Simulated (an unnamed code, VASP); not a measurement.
# One calculation of Si6CO, two programs

```xyz
8
Lattice="3.8333 0.0000 0.0000 0.0000 5.4212 0.0000 0.0000 0.0000 22.5378" Properties=species:S:1:pos:R:3 pbc="T T T"
Si    1.9167    0.0000    4.0000
Si    0.0000    1.3553    4.0000
Si    0.0000    2.7316    5.8663
Si    1.9167    4.0448    5.8663
Si    1.9167    0.0466    7.6878
Si    0.0000    1.3087    7.6878
O     2.5556    0.0466   10.7878
C     2.5556    0.0466   11.9378
```

Alike in both runs: task single point; functional PBE; dispersion D3(BJ); k mesh 7 × 5 × 1; occupations gaussian, width 0.05 eV; no spin polarisation.

|  | VASP | unnamed code |
| --- | --- | --- |
| version | VASP 6.6.1 | unnamed code |
| potentials or method | VASP PAW PBE potentials, release 64 (Si, O_h, C_h) | scalar-relativistic, plane waves, PAW |
| plane-wave cutoff (eV) | 1000 | 420 |
| valence electrons in the cell | 34 | 34 |

|  | VASP | unnamed code | unnamed code less VASP |
| --- | --- | --- | --- |
| gap on the k mesh at the Fermi level (eV) | none | none | - |
| rms of the force components (eV/Å) | 0.482 | 0.480 | -0.0022 |

Atom by atom the forces differ by 0.003 eV/Å (rms over components). A gap of «none» marks a metal or a gap that the smearing closes.

Time and hardware:

- unnamed code: 44 s of wall time on 1 thread of an Arm Neoverse N1, started by `dft run input.yaml --threads 1 --pin off --max-ram 3072MiB --backend cpu --events-out ev --progress --plain --runs-dir out`.

Each time is that of a single run on a host shared with other jobs, which can slow it. A run may also have computed things that aren't shown. The unnamed code was a development build. These times show the scale of the cost.
